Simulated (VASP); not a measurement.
CaB6: relaxation of the atoms with PBE

CaB6:

```
CELL_PARAMETERS angstrom
4.06324 0.00000 0.00000
0.00000 4.06324 0.00000
0.00000 0.00000 4.06324
ATOMIC_POSITIONS crystal
Ca 0.00000 0.00000 0.00000
B 0.20126 0.50000 0.50000
B 0.50000 0.20126 0.50000
B 0.79874 0.50000 0.50000
B 0.50000 0.79874 0.50000
B 0.50000 0.50000 0.20126
B 0.50000 0.50000 0.79874
```

| Item | Value |
| --- | --- |
| Program | VASP 6.6.1 |
| Task | relaxation of the atoms |
| Functional | PBE |
| Potentials or basis | VASP PAW PBE potentials, release 64 (Ca_sv, B) |
| Cutoff | 520 eV |
| k mesh | 8 × 8 × 8 |
| Occupations | gaussian, width 0.01 eV |
| Spin | no spin polarisation |
| Dipole correction | no |
| Further INCAR settings | ALGO = Normal; EDIFF = 1e-06; IBRION = 2; EDIFFG = -0.01; NSW = 50 |

* Energy gained by relaxing: 0.2 meV/atom
* Ionic steps: 4
* Pressure after relaxing: 10.5 GPa
* Band gap on the k mesh: 0.02 eV

Forces on the atoms (eV/Å):
```
Ca   0.000  0.000  0.000
B    0.003  0.000  0.000
B    0.000  0.003  0.000
B   -0.003  0.000  0.000
B    0.000 -0.003  0.000
B    0.000  0.000  0.003
B    0.000  0.000 -0.003
```

The path:
| step | energy change (eV) | largest force (eV/Å) | pressure (GPa) |
| --- | --- | --- | --- |
| 1 | 0.0000 | 0.1788 | 10.64 |
| 2 | 0.0060 | 0.4211 | 9.99 |
| 3 | -0.0013 | 0.0155 | 10.44 |
| 4 | -0.0013 | 0.0028 | 10.45 |

Final structure:
```
CELL_PARAMETERS angstrom
4.06324 0.00000 0.00000
0.00000 4.06324 0.00000
0.00000 0.00000 4.06324
ATOMIC_POSITIONS crystal
Ca 0.00000 0.00000 0.00000
B 0.20066 0.50000 0.50000
B 0.50000 0.20066 0.50000
B 0.79934 0.50000 0.50000
B 0.50000 0.79934 0.50000
B 0.50000 0.50000 0.20066
B 0.50000 0.50000 0.79934
```

Levels at points of the mesh, in eV from the valence-band top:
```
           k point  band 12  band 13  band 14  band 15  band 16  band 17
(0.00, 0.00, 0.00)    -0.36    -0.36    -0.36     2.82     2.82     2.82
(0.50, 0.00, 0.00)    -2.52    -1.89    -0.25     0.07     3.30     3.30
(0.50, 0.50, 0.00)    -2.89    -1.56    -1.56     3.15     3.15     4.19
(0.50, 0.50, 0.50)    -1.14    -1.14    -1.14     4.50     4.93     4.94
```

Wall time 42 s on 1 thread of AMD EPYC 9R45 96-Core Processor (Zen 5) (shared host), peak memory 0.16 GiB.

A k mesh can miss the band edges.
